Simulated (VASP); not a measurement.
# MoS2 in VASP: notebook

The runs below take MoS2 through single point, with PBE+D3(BJ).

Everything below comes from runs of VASP 6.6.1. Logs are shortened: lines on timing, memory, paths and dates and some standing lists are left out, and cuts for length are marked.

### 1 The cell of the first run

The cell holds a slab with vacuum, 6 atoms: a = 3.135 Å, b = 3.135 Å, c = 23.938 Å, α = 90.00°, β = 90.00°, γ = 120.00°.

### 2 Single point, PBE+D3(BJ)

The input, INCAR:

```
ALGO     = Normal         # electronic algorithm
DIPOL    = 0.5 0.5 0.395
EDIFF    = 1E-6           # SCF threshold, eV
ENCUT    = 400            # plane-wave cutoff, eV
GGA      = PE             # functional
GGA_COMPAT= False        
IDIPOL   = 3            
ISIF     = 2              # what is computed and relaxed
ISMEAR   = 0              # smearing method
IVDW     = 12             # dispersion correction
LASPH    = True           # aspherical terms in the spheres
LCHARG   = True           # write CHGCAR
LDIPOL   = True         
LELF     = True           # ELF
LREAL    = False          # projectors in reciprocal space
LVACPOTAV= True         
LVHAR    = True         
LWAVE    = False          # write WAVECAR
NBANDS   = 35             # bands
NELM     = 120            # most SCF steps
NELMDL   = -8           
PREC     = Accurate       # precision mode
SIGMA    = 0.1            # smearing width, eV
```

The input, KPOINTS:

```
k-points
0
Gamma
  12 12 1
```

The input, POSCAR:

```
MoS2
1.0
    3.1346592610      0.0000000000      0.0000000000
   -1.5673296305      2.7146945522      0.0000000000
    0.0000000000      0.0000000000     23.9375766573
S Mo
4 2
Direct
    0.0000000000      0.0000000000      0.1879889541
    0.3333333333      0.6666666667      0.3224548767
    0.3333333333      0.6666666667      0.4669974947
    0.0000000000      0.0000000000      0.6014634173
    0.6666666667      0.3333333333      0.2552219154
   -0.3333333333      0.3333333333      0.5342304560
```

Potentials or basis: VASP PAW PBE potentials, release 64 (S, Mo_sv).

The run is started by

```console
$ cat potpaw_PBE.64/S/POTCAR potpaw_PBE.64/Mo_sv/POTCAR > POTCAR
$ mpirun -np 1 vasp_std > vasp.out
```

OUTCAR:

```text
EDIFF = 1E-6
   ENCUT = 400
   GGA = PE
   ISIF = 2
   ISMEAR = 0
   IVDW = 12
   LASPH = True
   LREAL = False
   NELM = 120
   NELMDL = -8
   PREC = Accurate
 IVDW          = 12

 ion  position               nearest neighbor table
   1  0.000  0.000  0.188-   5 2.42   5 2.42   5 2.42
   2  0.333  0.667  0.322-   5 2.42   5 2.42   5 2.42
   3  0.333  0.667  0.467-   6 2.42   6 2.42   6 2.42
   4  0.000  0.000  0.601-   6 2.42   6 2.42   6 2.42
   5  0.667  0.333  0.255-   2 2.42   1 2.42   2 2.42   1 2.42   1 2.42   2 2.42
   6  0.667  0.333  0.534-   3 2.42   4 2.42   3 2.42   4 2.42   4 2.42   3 2.42

  LATTYP: Found a hexagonal cell.
 ALAT       =     3.1346592610
 C/A-ratio  =     7.6364206327

  Lattice vectors:

 A1 = (   3.1346592610,   0.0000000000,   0.0000000000)
 A2 = (  -1.5673296305,   2.7146945522,   0.0000000000)
 A3 = (   0.0000000000,   0.0000000000,  23.9375766573)

Analysis of symmetry for initial positions (statically):
=====================================================================
 Subroutine PRICEL returns:
 Original cell was already a primitive cell.

 Routine SETGRP: Setting up the symmetry group for a
 hexagonal supercell.

 Subroutine GETGRP returns: Found 12 space group operations
 (whereof  6 operations were pure point group operations)
 out of a pool of 24 trial point group operations.

The static configuration has the point symmetry C_3v.
 The point group associated with its full space group is D_3h.

Analysis of symmetry for dynamics (positions and initial velocities):
=====================================================================
 Subroutine PRICEL returns:
 Original cell was already a primitive cell.

 Routine SETGRP: Setting up the symmetry group for a
 hexagonal supercell.

 Subroutine GETGRP returns: Found 12 space group operations
 (whereof  6 operations were pure point group operations)
 out of a pool of 24 trial point group operations.

The dynamic configuration has the point symmetry C_3v.
 The point group associated with its full space group is D_3h.

 Subroutine INISYM returns: Found 12 space group operations
 (whereof  6 operations are pure point group operations),
 and found     1 'primitive' translations

----------------------------------------------------------------------------------------

                                     Primitive cell

  volume of cell :     203.7002

  direct lattice vectors                    reciprocal lattice vectors
     3.134659261  0.000000000  0.000000000     0.319013940  0.184182784  0.000000000
    -1.567329630  2.714694552  0.000000000     0.000000000  0.368365568  0.000000000
     0.000000000  0.000000000 23.937576657     0.000000000  0.000000000  0.041775323

  length of vectors
     3.134659261  3.134659261 23.937576657     0.368365568  0.368365568  0.041775323

  position of ions in fractional coordinates (direct lattice)
     0.000000000  0.000000000  0.187988954
     0.333333333  0.666666667  0.322454877
     0.333333333  0.666666667  0.466997495
     0.000000000  0.000000000  0.601463417
     0.666666667  0.333333333  0.255221915
     0.666666667  0.333333333  0.534230456

  ion indices of the primitive-cell ions
   primitive index   ion index
                 1           1
                 2           2
                 3           3
                 4           4
                 5           5
                 6           6

----------------------------------------------------------------------------------------

 KPOINTS: k-points

Automatic generation of k-mesh.
 Grid dimensions read from file:
 generate k-points for:   12   12    1

 Generating k-lattice:

  Cartesian coordinates                     Fractional coordinates (reciprocal lattice)
     0.026584495  0.015348565  0.000000000     0.083333333  0.000000000  0.000000000
     0.000000000  0.030697131  0.000000000     0.000000000  0.083333333  0.000000000
     0.000000000  0.000000000  0.041775323     0.000000000  0.000000000  1.000000000

  Length of vectors
     0.030697131  0.030697131  0.041775323

  Shift w.r.t. Gamma in fractional coordinates (k-lattice)
     0.000000000  0.000000000  0.000000000

 Subroutine IBZKPT returns following result:
 ===========================================

 Found     19 irreducible k-points:

 Following reciprocal coordinates:
            Coordinates               Weight
  0.000000  0.000000  0.000000      1.000000
  0.083333  0.000000  0.000000      6.000000
  0.166667  0.000000  0.000000      6.000000
  0.250000  0.000000  0.000000      6.000000
  0.333333  0.000000  0.000000      6.000000
  0.416667  0.000000  0.000000      6.000000
[... 11 lines left out ...]
  0.333333  0.250000  0.000000     12.000000
  0.333333  0.333333  0.000000      2.000000
   k-points           NKPTS =     19   k-points in BZ     NKDIM =     19   number of bands    NBANDS=     35
   number of dos      NEDOS =    301   number of ions     NIONS =      6
   total plane-waves  NPLWV =  64000
   dimension x,y,z NGX =    20 NGY =   20 NGZ =  160
   dimension x,y,z NGXF=    40 NGYF=   40 NGZF=  320
   ions per type =               4   2
   NGX,Y,Z   is equivalent  to a cutoff of  10.61, 10.61, 11.11 a.u.
   NGXF,Y,Z  is equivalent  to a cutoff of  21.21, 21.21, 22.22 a.u.
 SYSTEM =  unknown system
   PREC   = accura    normal or accurate (medium, high low for compatibility)
   ISTART =      0    job   : 0-new  1-cont  2-samecut
   ICHARG =      2    charge: 1-file 2-atom 10-const
   ISPIN  =      1    spin polarized calculation?
   LNONCOLLINEAR =      F non collinear calculations
   LSORBIT =      F    spin-orbit coupling
   LASPH  =      T    aspherical Exc in radial PAW
   ENCUT  =  400.0 eV  29.40 Ry    5.42 a.u.   5.11  5.11 39.04*2*pi/ulx,y,z
   NELM   =    120;   NELMIN=  2; NELMDL= -8     # of ELM steps
   EDIFF  = 0.1E-05   stopping-criterion for ELM
   LREAL  =      F    real-space projection
   EDIFFG = 0.1E-04   stopping-criterion for IOM
   NSW    =      0    number of steps for IOM
   IBRION =     -1    ionic relax: 0-MD 1-quasi-New 2-CG
   NFREE  =      0    steps in history (QN), initial steepest desc. (CG)
   ISIF   =      2    stress and relaxation
   ISYM   =      2    0-nonsym 1-usesym 2-fastsym
   POTIM  = 0.5000    time-step for ionic-motion
   TEBEG  =    0.0;   TEEND  =   0.0 temperature during run
   PSTRESS=    0.0 pullay stress
   NELECT =      52.0000    total number of electrons
   NUPDOWN=      -1.0000    fix difference up-down
   EMIN   =  10.00;   EMAX   =-10.00  energy-range for DOS
   EFERMI =   0.00;   METHOD = LEGACY
   ISMEAR =     0;   SIGMA  =   0.10  broadening in eV -4-tet -1-fermi 0-gaus
   EFERMI_NEDOS =   21; number of points for ismear=-14 and -15
   IALGO  =     38    algorithm
   IMIX   =      4    mixing-type and parameters
     AMIX     =   0.40;   BMIX     =  1.00
     AMIX_MAG =   1.60;   BMIX_MAG =  1.00
  volume/ion in A,a.u.               =      33.95       229.11
  Fermi-wavevector in a.u.,A,eV,Ry     =   1.038513  1.962506 14.674021  1.078510
  Thomas-Fermi vector in A             =   2.173001
   LORBIT       =      0    0 simple, 1 ext, 2 COOP (PROOUT), +10 PAW based schemes
   GGA     = PE    functional components
   LHFCALC =     F    Hartree Fock is set to
   AEXX    =    0.0000 exact exchange contribution
   IVDW    =    12    specifies the selected vdW correction
   LEPSILON=     F    determine dielectric tensor
   LRPA    =     F    only Hartree local field effects (RPA)
 non-spin polarized calculation
 Gauss-broadening in eV      SIGMA  =   0.10
  energy-cutoff  :      400.00
  volume of cell :      203.70
 maximum number of plane-waves:      3727
   NGX = 11   NGY = 11   NGZ = 79

 dipolmoment           0.000000      0.000000      0.000032 electrons x Angstroem

 number of electron      52.0000000 magnetization

 dipolmoment           0.000000      0.000000     -0.000001 electrons x Angstroem

 Free energy of the ion-electron system (eV)
  ---------------------------------------------------
  ext. energy  EPLUGINS =         0.00000000
  ---------------------------------------------------
  free energy    TOTEN  =       -41.96045267 eV

  energy without entropy =      -41.94288009  energy(sigma->0) =      -41.95166638

 E-fermi :   1.6504     XC(G=0):  -6.1649

 val. band max:        1.6358713465   @ k =   0.0000   0.0000   0.0000
 cond. band min:       1.7088848725   @ k =   0.2500   0.2500   0.0000
 fundamental gap:      0.0730135260
 Fermi energy:         1.6504444056

 k-point     1 :       0.0000    0.0000    0.0000
  band No.  band energies     occupation
      1     -60.1015      2.00000
      2     -60.1015      2.00000
      3     -34.1904      2.00000
      4     -34.1898      2.00000
      5     -34.0439      2.00000
      6     -34.0439      2.00000
[... 27 lines left out ...]
     34       4.9281      0.00000
     35       6.1746      0.00000

 k-point     2 :       0.0833    0.0000    0.0000
  band No.  band energies     occupation
      1     -60.0985      2.00000
      2     -60.0985      2.00000
      3     -34.1845      2.00000
      4     -34.1843      2.00000
      5     -34.0728      2.00000
      6     -34.0728      2.00000
[... 27 lines left out ...]
     34       4.8730      0.00000
     35       6.3326      0.00000

 k-point     3 :       0.1667    0.0000    0.0000
  band No.  band energies     occupation
      1     -60.0902      2.00000
      2     -60.0902      2.00000
      3     -34.1692      2.00000
      4     -34.1690      2.00000
      5     -34.1517      2.00000
      6     -34.1516      2.00000
[... 27 lines left out ...]
     34       4.8158      0.00000
     35       6.7712      0.00000
[... 533 lines left out ...]
 k-point    18 :       0.3333    0.2500    0.0000
  band No.  band energies     occupation
      1     -60.0520      2.00000
      2     -60.0520      2.00000
      3     -34.3904      2.00000
      4     -34.3904      2.00000
      5     -34.2689      2.00000
      6     -34.2689      2.00000
[... 27 lines left out ...]
     34       5.7374      0.00000
     35       7.9669      0.00000

 k-point    19 :       0.3333    0.3333    0.0000
  band No.  band energies     occupation
      1     -60.0505      2.00000
      2     -60.0505      2.00000
      3     -34.3385      2.00000
      4     -34.3385      2.00000
      5     -34.3385      2.00000
      6     -34.3385      2.00000
[... 27 lines left out ...]
     34       5.1347      0.00000
     35       7.8174      0.00000

------------------------ aborting loop because EDIFF is reached ----------------------------------------

 Edisp (eV)   -2.15770

 E8    (eV) :    -0.9021

  FORCE on cell =-STRESS in cart. coord.  units (eV):
  Direction    XX          YY          ZZ          XY          YZ          ZX
  --------------------------------------------------------------------------------------
  -------------------------------------------------------------------------------------
  Total      -0.34756    -0.34756    -0.67742     0.00000     0.00000     0.00000
  in kB      -2.73370    -2.73370    -5.32813     0.00000     0.00000     0.00000
  external pressure =       -3.60 kB  Pullay stress =        0.00 kB

 VOLUME and BASIS-vectors are now :
 -----------------------------------------------------------------------------
  energy-cutoff  :      400.00
  volume of cell :      203.70
      direct lattice vectors                 reciprocal lattice vectors
     3.134659261  0.000000000  0.000000000     0.319013940  0.184182784  0.000000000
    -1.567329630  2.714694552  0.000000000     0.000000000  0.368365568  0.000000000
     0.000000000  0.000000000 23.937576657     0.000000000  0.000000000  0.041775323

 POSITION                                       TOTAL-FORCE (eV/Angst)
 -----------------------------------------------------------------------------------
      0.00000      0.00000      4.50000         0.000000      0.000000      0.030903
     -0.00000      1.80980      7.71879        -0.000000     -0.000000     -0.035351
     -0.00000      1.80980     11.17879        -0.000000     -0.000000      0.035351
      0.00000      0.00000     14.39758         0.000000      0.000000     -0.030903
      1.56733      0.90490      6.10939         0.000000     -0.000000      0.034379
      1.56733      0.90490     12.78818        -0.000000      0.000000     -0.034379
 -----------------------------------------------------------------------------------
    total drift:                               -0.000002      0.000000      0.000091

  FREE ENERGIE OF THE ION-ELECTRON SYSTEM (eV)
  ---------------------------------------------------
  free  energy   TOTEN  =       -44.1181558291 eV

  energy  without entropy=      -44.1005832508  energy(sigma->0) =      -44.10936954

 vacuum level on the upper side and lower side of the slab         6.726         6.726
```

It took 3.2 min on 1 thread of Intel Xeon 8481C, shared host; peak memory 0.28 GiB.

Results:

```yaml
Free_energy: -44.1182 eV
Largest_force: 0.035 eV/Å
Band_gap_on_the_k_mesh: zero (bands 26 and 27 overlap by 0.40 eV)
Dispersion_energy_per_atom: -0.360 eV
```

Forces on the atoms (eV/Å):
```
S    0.000  0.000  0.031
S    0.000  0.000 -0.035
S    0.000  0.000  0.035
S    0.000  0.000 -0.031
Mo   0.000  0.000  0.034
Mo   0.000  0.000 -0.034
```

### 3 Single point, PBE+D3(BJ)

The input, INCAR:

```
PREC = Accurate
ENCUT = 400
EDIFF = 1E-6
ISMEAR = 0
SIGMA = 0.1
LREAL = F
LASPH = T
NELM = 120
ALGO = Normal
ISIF = 2
LWAVE = F
LCHARG = T
LDIPOL = T
IDIPOL = 3
DIPOL = 0.5 0.5 0.409
GGA = PE
IVDW = 12
LELF = T
LVHAR = T
LVACPOTAV = T
NBANDS = 35
GGA_COMPAT = F
NELMDL = -8
```

The input, KPOINTS:

```
Automatic mesh
0
Gamma
  12 12 1
```

The input, POSCAR:

```
MoS2
1.0
    3.1346592610      0.0000000000      0.0000000000
   -1.5673296305      2.7146945522      0.0000000000
    0.0000000000      0.0000000000     23.9375766573
S Mo
4 2
Direct
    0.0000000000      0.0000000000      0.1879889541
    0.3333333333      0.6666666667      0.3224548767
    0.3333333333      0.6666666667      0.4954047145
    0.0000000000      0.0000000000      0.6298706370
    0.6666666667      0.3333333333      0.2552219154
   -0.3333333333      0.3333333333      0.5626376757
```

Potentials or basis: VASP PAW PBE potentials, release 64 (S, Mo_sv).

The run is started by

```console
$ cat potpaw_PBE.64/S/POTCAR potpaw_PBE.64/Mo_sv/POTCAR > POTCAR
$ mpirun -np 1 vasp_std > vasp.out
```

OUTCAR:

```text
PREC = Accurate
   ENCUT = 400
   EDIFF = 1E-6
   ISMEAR = 0
   LREAL = F
   LASPH = T
   NELM = 120
   ISIF = 2
   GGA = PE
   IVDW = 12
   NELMDL = -8
 IVDW          = 12

 ion  position               nearest neighbor table
   1  0.000  0.000  0.188-   5 2.42   5 2.42   5 2.42
   2  0.333  0.667  0.322-   5 2.42   5 2.42   5 2.42
   3  0.333  0.667  0.495-   6 2.42   6 2.42   6 2.42
   4  0.000  0.000  0.630-   6 2.42   6 2.42   6 2.42
   5  0.667  0.333  0.255-   2 2.42   1 2.42   2 2.42   1 2.42   1 2.42   2 2.42
   6  0.667  0.333  0.563-   3 2.42   3 2.42   3 2.42   4 2.42   4 2.42   4 2.42

[... 931 lines left out ...]
  Total      -0.36249    -0.36249    -0.86325     0.00000    -0.00000     0.00000
  in kB      -2.85109    -2.85109    -6.78977     0.00000    -0.00000     0.00000
  external pressure =       -4.16 kB  Pullay stress =        0.00 kB

 VOLUME and BASIS-vectors are now :
 -----------------------------------------------------------------------------
  energy-cutoff  :      400.00
  volume of cell :      203.70
      direct lattice vectors                 reciprocal lattice vectors
     3.134659261  0.000000000  0.000000000     0.319013940  0.184182784  0.000000000
    -1.567329630  2.714694552  0.000000000     0.000000000  0.368365568  0.000000000
     0.000000000  0.000000000 23.937576657     0.000000000  0.000000000  0.041775323

 POSITION                                       TOTAL-FORCE (eV/Angst)
 -----------------------------------------------------------------------------------
      0.00000      0.00000      4.50000         0.000000      0.000000      0.018872
     -0.00000      1.80980      7.71879         0.000000     -0.000000      0.048184
     -0.00000      1.80980     11.85879         0.000000     -0.000000     -0.048184
      0.00000      0.00000     15.07758         0.000000      0.000000     -0.018872
      1.56733      0.90490      6.10939        -0.000000      0.000000      0.026623
      1.56733      0.90490     13.46818         0.000000      0.000000     -0.026623
 -----------------------------------------------------------------------------------
    total drift:                               -0.000001      0.000001     -0.000087

  FREE ENERGIE OF THE ION-ELECTRON SYSTEM (eV)
  ---------------------------------------------------
  free  energy   TOTEN  =       -44.0623285574 eV

  energy  without entropy=      -44.0435204913  energy(sigma->0) =      -44.05292452

 vacuum level on the upper side and lower side of the slab         6.721         6.721
```

It took 3.6 min on 1 thread of Intel Xeon 8481C, shared host; peak memory 0.28 GiB.

Results:

```yaml
Free_energy: -44.0623 eV
Largest_force: 0.048 eV/Å
Band_gap_on_the_k_mesh: zero (bands 26 and 27 overlap by 0.44 eV)
Dispersion_energy_per_atom: -0.345 eV
```

Forces on the atoms (eV/Å):
```
S    0.000  0.000  0.019
S    0.000  0.000  0.048
S    0.000  0.000 -0.048
S    0.000  0.000 -0.019
Mo   0.000  0.000  0.027
Mo   0.000  0.000 -0.027
```

Levels at points of the mesh, in eV from the Fermi level:
```csv
k point,band 22,band 23,band 24,band 25,band 26,band 27,band 28,band 29,band 30,band 31
"(0.00, 0.00, 0.00)",-1.01,-0.84,-0.84,-0.84,-0.84,-0.04,-0.04,-0.03,-0.03,3.24
"(0.50, 0.00, 0.00)",-2.78,-2.28,-2.21,-1.48,-1.47,1.30,1.30,1.87,1.92,3.39
```

The gap in the log of VASP goes by the Fermi energy; the results here count the filled bands.